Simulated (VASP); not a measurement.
# TiAl3Ni2: relaxation of shape and atoms at fixed volume with PBE

The system is TiAl3Ni2.

```
Ti Al Ni
1.0
     4.22410    0.00000    0.00000
    -2.11205    3.65818    0.00000
     0.00000    0.00000    5.48374
Ti Al Ni
1 3 2
Direct
  0.00000 0.00000 0.50000
  0.33333 0.66667 0.25370
  0.66667 0.33333 0.74630
  0.00000 0.00000 0.00000
  0.33333 0.66667 0.75328
  0.66667 0.33333 0.24672
```

```json
{"Program": "VASP 6.6.1", "Task": "relaxation of shape and atoms at fixed volume", "Functional": "PBE", "Potentials or basis": "VASP PAW PBE potentials, release 64 (Ti_sv, Al, Ni)", "Cutoff": "600 eV", "k mesh": "12 × 12 × 8", "Occupations": "gaussian, width 0.1 eV", "Spin": "no spin polarisation", "Dipole correction": "no", "Further INCAR settings": "ALGO = Fast; EDIFF = 1e-06; IBRION = 2; EDIFFG = -0.01; NSW = 50; ISIF = 4"}
```

```
Energy gained by relaxing : 3.2 meV/atom
Ionic steps               : 6
Pressure after relaxing   : -3.7 GPa
Band gap on the k mesh    : zero (an odd number of electrons rules out a gap without spin polarisation)
```

Forces in eV/Å, atoms in the order of the input:
```
Ti   0.000  0.000  0.000
Al   0.000  0.000  0.003
Al   0.000  0.000 -0.003
Al   0.000  0.000  0.000
Ni   0.000  0.000 -0.001
Ni   0.000  0.000  0.001
```

Step by step:
| step | energy change (eV) | largest force (eV/Å) | pressure (GPa) | volume (Å³) |
| --- | --- | --- | --- | --- |
| 1 | 0.0000 | 0.0334 | -4.28 | 84.74 |
| 2 | -0.0189 | 0.0260 | -3.72 | 84.74 |
| 3 | -0.0191 | 0.0130 | -3.67 | 84.74 |
| 4 | -0.0191 | 0.0164 | -3.61 | 84.74 |
| 5 | -0.0192 | 0.0100 | -3.66 | 84.74 |
| 6 | -0.0192 | 0.0029 | -3.67 | 84.74 |

Final structure:
```cif
data_structure
_symmetry_space_group_name_H-M 'P 1'
_symmetry_Int_Tables_number 1
_cell_length_a 4.2204
_cell_length_b 4.2204
_cell_length_c 5.4934
_cell_angle_alpha 90.000
_cell_angle_beta 90.000
_cell_angle_gamma 120.000
_cell_volume 84.74
loop_
_atom_site_label
_atom_site_type_symbol
_atom_site_fract_x
_atom_site_fract_y
_atom_site_fract_z
_atom_site_occupancy
Ti1 Ti 0.00000 0.00000 0.50000 1
Al1 Al 0.33333 0.66667 0.25492 1
Al2 Al 0.66667 0.33333 0.74508 1
Al3 Al 0.00000 0.00000 0.00000 1
Ni1 Ni 0.33333 0.66667 0.75218 1
Ni2 Ni 0.66667 0.33333 0.24782 1
```

Levels at points of the mesh, in eV from the Fermi level:
```tsv
k point	band 16	band 17	band 18	band 19	band 20	band 21	band 22	band 23	band 24
(0.00, 0.00, 0.00)	-1.67	-1.21	-0.62	-0.62	0.71	0.71	0.71	1.78	1.78
(0.50, 0.00, 0.00)	-1.77	-1.67	-1.38	-1.32	-0.82	-0.72	-0.27	0.74	1.12
(0.00, 0.00, 0.50)	-1.81	-0.44	-0.26	-0.26	0.58	0.58	2.04	2.04	2.26
(0.50, 0.00, 0.50)	-1.87	-1.64	-1.43	-1.43	-0.31	0.17	0.86	0.95	1.16
```

Run time: 28 min on 1 thread of AMD EPYC 9R45 96-Core Processor (Zen 5), on a shared host, peak memory 0.49 GiB.

Spin polarisation is off, so any magnetic state and its effect on volume and gap are missing.
